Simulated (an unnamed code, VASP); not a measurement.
**Two plane-wave programs on GaN**

File INCAR:

```
ALGO = Normal
EDIFF = 1E-7
ENCUT = 520
GGA = PE
ISIF = 2
ISMEAR = 0
LASPH = True
LCHARG = False
LREAL = False
LWAVE = False
NBANDS = 46
NELM = 100
PREC = Accurate
SIGMA = 0.05
```

File KPOINTS:

```
k-points
0
Gamma
  6 6 6
```

The input POSCAR:

```
GaN
1.0
    4.5713646596     -0.0159350436      0.0450853994
    0.0159350436     -4.5171280784     -0.0137661221
   -0.0450853994     -0.0137661221     -4.5267127893
Ga N
4 4
Direct
    0.0419420708      0.5058053095      0.5335860111
    0.4940083742      0.0084380604      0.4483923589
    0.5576111317      0.5065844116     -0.0725003060
   -0.0116148911     -0.1300594159      0.0154295990
    0.7489785024      0.7510708812      0.7944215942
    0.2126104374      0.2229480531      0.8375635194
    0.2061186522      0.7933344788      0.2742601996
    0.7503457225      0.3418782213      0.1688470237
```

Input for the unnamed code:

```yaml
crystal:
  lattice:
    - [4.5713646596, -0.0159350436, 0.0450853994]
    - [0.0159350436, -4.5171280784, -0.0137661221]
    - [-0.0450853994, -0.0137661221, -4.5267127893]
  atoms:
    - { symbol: Ga, position: [0.0419420708, 0.5058053095, 0.5335860111] }
    - { symbol: Ga, position: [0.4940083742, 0.0084380604, 0.4483923589] }
    - { symbol: Ga, position: [0.5576111317, 0.5065844116, -0.072500306] }
    - { symbol: Ga, position: [-0.0116148911, -0.1300594159, 0.015429599] }
    - { symbol: "N", position: [0.7489785024, 0.7510708812, 0.7944215942] }
    - { symbol: "N", position: [0.2126104374, 0.2229480531, 0.8375635194] }
    - { symbol: "N", position: [0.2061186522, 0.7933344788, 0.2742601996] }
    - { symbol: "N", position: [0.7503457225, 0.3418782213, 0.1688470237] }
basis:
  ecutwfc: 420
kpoints:
  mp_grid: { grid: [6, 6, 6] }
hamiltonian:
  xc: pbe
scf:
  occupations: { method: gaussian, width: 0.05 }
output:
  forces: true
  stress: true
  eigenvalues: true
```

Change from the starting cell: all atoms moved at random (sigma 0.22 Å a component), cell strained at random (sigma 0.01).

Alike in both runs: task single point; functional PBE; k mesh 6 × 6 × 6; occupations gaussian, width 0.05 eV; no spin polarisation.

```csv
,VASP,unnamed code
version,VASP 6.6.1,unnamed code
potentials or method,"VASP PAW PBE potentials, release 64 (Ga_d, N), cutoff 520 eV","scalar-relativistic, plane waves, PAW"
valence electrons in the cell,72,72
```

```csv
,VASP,unnamed code,unnamed code less VASP
gap on the k mesh at the Fermi level (eV),0.53,0.54,+0.011
least direct gap on the mesh (eV),0.81,0.82,+0.009
pressure (GPa),40.5,41.2,+0.75
"traceless stress, the component that is largest in VASP (GPa)",-28.17,-28.86,-0.684
rms of the force components (eV/Å),6.342,6.451,+0.1089
```

Atom by atom the forces differ by 0.116 eV/Å (rms over components). Both programs put the cell under a high pressure, so it lies far from rest at this level.

Time and hardware:

|  | unnamed code | VASP |
| --- | --- | --- |
| wall time | 33 s | not given |
| run on | 2 threads | 1 core |
| processor | Arm Neoverse V1 | Intel Xeon 8259CL |
| launch command | `dft run input.yaml --threads 2 --pin off --max-ram 5120MiB --backend cpu --events-out ev --progress --plain --runs-dir out` | `mpirun -np 1 vasp_std > vasp.out` |

Each run was timed once on a host shared with other jobs, which can slow it. A time includes anything else that the run computed. The unnamed code was a development build. These times show the scale of the cost.
